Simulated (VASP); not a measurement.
The system is PtC.

```
CELL_PARAMETERS angstrom
3.30589 0.00000 0.00000
-1.65295 2.86299 0.00000
0.00000 0.00000 5.29427
ATOMIC_POSITIONS crystal
Pt 0.33333 0.66667 0.00000
Pt 0.66667 0.33333 0.50000
C 0.33333 0.66667 0.38210
C 0.66667 0.33333 0.88210
```

* Program: VASP 6.6.1
* Task: relaxation of cell and atoms
* Functional: PBE
* Potentials or basis: VASP PAW PBE potentials, release 64 (Pt, C)
* Cutoff: 600 eV
* k mesh: 6 × 6 × 4
* Occupations: gaussian, width 0.1 eV
* Spin: no spin polarisation

At the start: pressure 14.9 GPa; volume 12.53 Å³/atom.

Problem. How do energy, volume and symmetry change on relaxing?

Solution. Over 12 steps the energy falls by 91.9 meV/atom and the volume is 13.15 Å³/atom (+5.0 %); space group P6_3mc (No. 186, to 0.1 Å) before and after.

Step by step:
| step | energy change (eV) | largest force (eV/Å) | pressure (GPa) | volume (Å³) |
| --- | --- | --- | --- | --- |
| 1 | 0.0000 | 0.3958 | 14.92 | 50.11 |
| 2 | 0.0785 | 0.1221 | -17.62 | 59.01 |
| 3 | -0.2012 | 0.3322 | -2.95 | 53.96 |
| 4 | -0.3177 | 0.2435 | -2.80 | 53.75 |
| 5 | -0.3455 | 0.2019 | -2.67 | 53.61 |
| 6 | -0.3546 | 0.1103 | -2.23 | 53.25 |
| 7 | -0.3575 | 0.1557 | -2.49 | 53.43 |
| 8 | -0.3582 | 0.1471 | -2.44 | 53.40 |
| 9 | -0.3557 | 0.1294 | 4.03 | 51.69 |
| 10 | -0.3657 | 0.1438 | 0.47 | 52.59 |
| 11 | -0.3670 | 0.0633 | -0.16 | 52.61 |
| 12 | -0.3674 | 0.0058 | 0.04 | 52.61 |

Final structure:
```
Pt C
1.0
     3.22537    0.00000    0.00000
    -1.61268    2.79325    0.00000
     0.00000    0.00000    5.83910
Pt C
2 2
Direct
  0.33333 0.66667 0.01012
  0.66667 0.33333 0.51012
  0.33333 0.66667 0.37198
  0.66667 0.33333 0.87198
```

Caveat: the k points lie up to 0.37 Å⁻¹ apart in the final cell, too coarse for converged energies and pressures of a metal.

Timing: the PBE cell relaxation behind this (4 atoms in its input) took 3 min of wall time on one MPI rank of Intel Xeon 8481C. The command was `mpirun -np 1 vasp_std > vasp.out`. The host was shared with other jobs.
